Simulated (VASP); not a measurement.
# Si2W (I4/mmm) in VASP: a series of runs, part 2 of 2

VASP 6.6.1. Earlier steps stand in the parts before.

### Step 3. Relaxation of the atoms, PBE (12.94 Å³/atom)

This run uses another cell than the first one, of 12.94 Å³/atom.

INCAR

```
PREC = Accurate ; ENCUT = 520
EDIFF = 1E-6 ; ISMEAR = -1
SIGMA = 0.05 ; LREAL = False
LASPH = True ; NELM = 100
ALGO = Normal ; ISIF = 2
LWAVE = False ; LCHARG = False
GGA = PE ; IBRION = 2
NSW = 80 ; EDIFFG = -0.02
KPAR = 4
```

KPOINTS

```
regular mesh
0
Gamma
  20 20 20
```

POSCAR

```
Si2W
1.0
   -1.5851824729      1.5851824729      3.8620387842
    1.5851824729     -1.5851824729      3.8620387842
    1.5851824729      1.5851824729     -3.8620387842
Si W
2 1
Direct
    0.3343886318      0.3343886318      0.0000000000
    0.6656113682      0.6656113682      0.0000000000
    0.0000000000      0.0000000000      0.0000000000
```

Potentials or basis: VASP PAW PBE potentials, release 64 (Si, W_sv).

Started as:

```
$ cat potpaw_PBE.64/Si/POTCAR potpaw_PBE.64/W_sv/POTCAR > POTCAR
$ mpirun -np 4 vasp_std > vasp.out
```

Wall time 4.9 min (4 MPI ranks of Intel Xeon Platinum 8259CL at 2.50GHz (Skylake/Cascade Lake), shared host); peak memory 0.5 GiB.

The run converged. Its results:

* Free energy: -24.7249 eV
* Energy gained by relaxing: 0.2 meV/atom
* Ionic steps: 2
* Pressure after relaxing: 13.7 GPa
* Largest force after relaxing: 0.015 eV/Å
* Band gap on the k mesh: zero (bands 11 and 12 overlap by 1.41 eV)

Forces on the atoms (eV/Å):
```
Si   0.000  0.000  0.015
Si   0.000  0.000 -0.015
W    0.000  0.000  0.000
```

Stress tensor (GPa, compression positive):
```
13.09  0.00  0.00
 0.00 13.09  0.00
 0.00  0.00 14.98
```

Step by step:
| step | energy change (eV) | largest force (eV/Å) | pressure (GPa) |
| --- | --- | --- | --- |
| 1 | 0.0000 | 0.1230 | 13.84 |
| 2 | -0.0006 | 0.0146 | 13.72 |

Final structure:
```
Si W
1.0
    -1.58518    1.58518    3.86204
     1.58518   -1.58518    3.86204
     1.58518    1.58518   -3.86204
Si W
2 1
Direct
  0.33362 0.33362 0.00000
  0.66638 0.66638 0.00000
  0.00000 0.00000 0.00000
```

Levels at points of the mesh, in eV from the Fermi level:
| k point | band 8 | band 9 | band 10 | band 11 | band 12 | band 13 | band 14 | band 15 |
| --- | --- | --- | --- | --- | --- | --- | --- | --- |
| (0.00, 0.00, 0.00) | -3.49 | -2.98 | -2.98 | 0.68 | 2.75 | 2.98 | 3.25 | 3.25 |
| (0.50, 0.00, 0.00) | -4.96 | -2.91 | -2.88 | -0.48 | 2.82 | 2.91 | 4.10 | 4.78 |
| (0.50, 0.50, 0.00) | -5.51 | -5.20 | -3.40 | -1.72 | 2.93 | 3.19 | 3.36 | 4.05 |
| (0.50, 0.50, 0.50) | -2.73 | -0.86 | -0.86 | -0.51 | -0.51 | 0.88 | 4.67 | 5.43 |

Caveat: spin-orbit coupling is left out, which moves the levels of the heavy elements.

### Step 4. Relaxation of the atoms, PBE (13.21 Å³/atom)

This run uses another cell than the first one, of 13.21 Å³/atom.

INCAR

```
ALGO = Normal
EDIFF = 1E-6
EDIFFG = -0.02
ENCUT = 520
GGA = PE
IBRION = 2
ISIF = 2
ISMEAR = -1
KPAR = 4
LASPH = True
LCHARG = False
LREAL = False
LWAVE = False
NELM = 80
NSW = 80
PREC = Accurate
SIGMA = 0.05
```

KPOINTS

```
k-points
0
Gamma
  20 20 20
```

POSCAR

```
Si2W
1.0
   -1.5961151113      1.5961151113      3.8886743761
    1.5961151113     -1.5961151113      3.8886743761
    1.5961151113      1.5961151113     -3.8886743761
Si W
2 1
Direct
    0.3343886318      0.3343886318      0.0000000000
    0.6656113682      0.6656113682      0.0000000000
    0.0000000000      0.0000000000      0.0000000000
```

Potentials or basis: VASP PAW PBE potentials, release 64 (Si, W_sv).

Started as:

```
$ cat potpaw_PBE.64/Si/POTCAR potpaw_PBE.64/W_sv/POTCAR > POTCAR
$ mpirun -np 4 vasp_std > vasp.out
```

OUTCAR:

```text
EDIFF = 1E-6
   EDIFFG = -0.02
   ENCUT = 520
   GGA = PE
   IBRION = 2
   ISIF = 2
   ISMEAR = -1
   LASPH = True
   LREAL = False
   NELM = 80
   NSW = 80
   PREC = Accurate

 ion  position               nearest neighbor table
   1  0.334  0.334  0.000-   2 2.58   3 2.60   3 2.60   3 2.60   3 2.60   3 2.60   2 2.61   2 2.61
                             2 2.61   2 2.61
   2  0.666  0.666  0.000-   1 2.58   3 2.60   3 2.60   3 2.60   3 2.60   3 2.60   1 2.61   1 2.61
                             1 2.61   1 2.61
   3  0.000  0.000  0.000-   2 2.60   2 2.60   2 2.60   1 2.60   2 2.60   1 2.60   1 2.60   1 2.60
                             1 2.60   2 2.60

  LATTYP: Found a body centered tetragonal cell.
[... 679 lines left out ...]
  -------------------------------------------------------------------------------------
  Total        1.9517990      1.9517990      2.2123963      0.0000000      0.0000000      0.0000000
  in kB       78.9142969     78.9142969     89.4506540      0.0000000      0.0000000      0.0000000
  external PRESSURE =      82.4264159 kB  Pullay stress =       0.0000000 kB

 VOLUME and BASIS-vectors are now :
 -----------------------------------------------------------------------------
  energy-cutoff  :      520.00
  volume of cell :       39.63
      direct lattice vectors                 reciprocal lattice vectors
    -1.596115111  1.596115111  3.888674376     0.000000000  0.313260614  0.128578521
     1.596115111 -1.596115111  3.888674376     0.313260614  0.000000000  0.128578521
     1.596115111  1.596115111 -3.888674376     0.313260614  0.313260614  0.000000000

 POSITION                                       TOTAL-FORCE (eV/Angst)
 -----------------------------------------------------------------------------------
      0.00000      0.00000      2.59752         0.000000      0.000000      0.003492
      1.59612      1.59612      1.29116        -0.000000     -0.000000     -0.003492
      0.00000      0.00000      0.00000        -0.000000     -0.000000      0.000000
 -----------------------------------------------------------------------------------
    total drift:                                0.000000      0.000000      0.000000

  FREE ENERGIE OF THE ION-ELECTRON SYSTEM (eV)
  ---------------------------------------------------
  free  energy   TOTEN  =       -24.7804163765 eV

  energy  without entropy=      -24.7784422579  energy(sigma->0) =      -24.77942932

 reached required accuracy - stopping structural energy minimisation
```

CONTCAR:

```text
Si2W
   1.00000000000000
    -1.5961151113000001    1.5961151113000001    3.8886743761000000
     1.5961151113000001   -1.5961151113000001    3.8886743761000000
     1.5961151113000001    1.5961151113000001   -3.8886743761000000
  Si              W
     2     1
Direct
     0.3339850267234893    0.3339850267234893    0.0000000000000000
     0.6660149732765107    0.6660149732765107    1.0000000000000000
     0.0000000000000000    0.0000000000000000    0.0000000000000000

  0.00000000E+00  0.00000000E+00  0.00000000E+00
  0.00000000E+00  0.00000000E+00  0.00000000E+00
  0.00000000E+00  0.00000000E+00  0.00000000E+00
```

Run time: 4.4 min. Hardware: 4 MPI ranks of Intel Xeon Platinum 8259CL at 2.50GHz (Skylake/Cascade Lake), shared host; peak memory 0.51 GiB.

Results:

| Quantity | Value |
| --- | --- |
| Free energy | -24.7804 eV |
| Energy gained by relaxing | 0.1 meV/atom |
| Ionic steps | 2 |
| Pressure after relaxing | 8.2 GPa |
| Largest force after relaxing | 0.003 eV/Å |
| Band gap on the k mesh | zero (bands 11 and 12 overlap by 1.36 eV) |

Forces in eV/Å, atoms in the order of the input:
```
Si   0.000  0.000  0.003
Si   0.000  0.000 -0.003
W    0.000  0.000  0.000
```

Stress tensor (GPa, compression positive):
```
7.89 0.00 0.00
0.00 7.89 0.00
0.00 0.00 8.95
```

The path:
| step | energy change (eV) | largest force (eV/Å) | pressure (GPa) |
| --- | --- | --- | --- |
| 1 | 0.0000 | 0.0651 | 8.29 |
| 2 | -0.0002 | 0.0035 | 8.24 |

Final structure:
```xyz
3
Lattice="-1.5961 1.5961 3.8887 1.5961 -1.5961 3.8887 1.5961 1.5961 -3.8887" Properties=species:S:1:pos:R:3 pbc="T T T"
Si    0.0000    0.0000    2.5975
Si    1.5961    1.5961    1.2912
W     0.0000    0.0000    0.0000
```

Caveat: spin-orbit coupling is left out, which moves the levels of the heavy elements.

### Step 5. Summary

| cell | gap on the mesh (eV) | pressure (GPa) |
| --- | --- | --- |
| atoms relaxed from a = 4.434 Å, angles 138.4, 138.4, 60.3°, 3 atoms | none | 19.9 |
| atoms relaxed from a = 4.466 Å, angles 138.4, 138.4, 60.3°, 3 atoms | none | 13.7 |
| atoms relaxed from a = 4.496 Å, angles 138.4, 138.4, 60.3°, 3 atoms | none | 8.2 |

Alike in all rows: task relaxation of the atoms; level PBE; potentials or basis VASP PAW PBE potentials, release 64 (Si, W_sv); no spin polarisation; k mesh 20 × 20 × 20; cutoff (eV) 520; smearing fermi-dirac 0.05 eV.

Caveats: spin-orbit coupling is left out, which moves the levels of the heavy elements.

Total energies depend on the potentials used, so only differences within one code and one set of settings carry meaning.
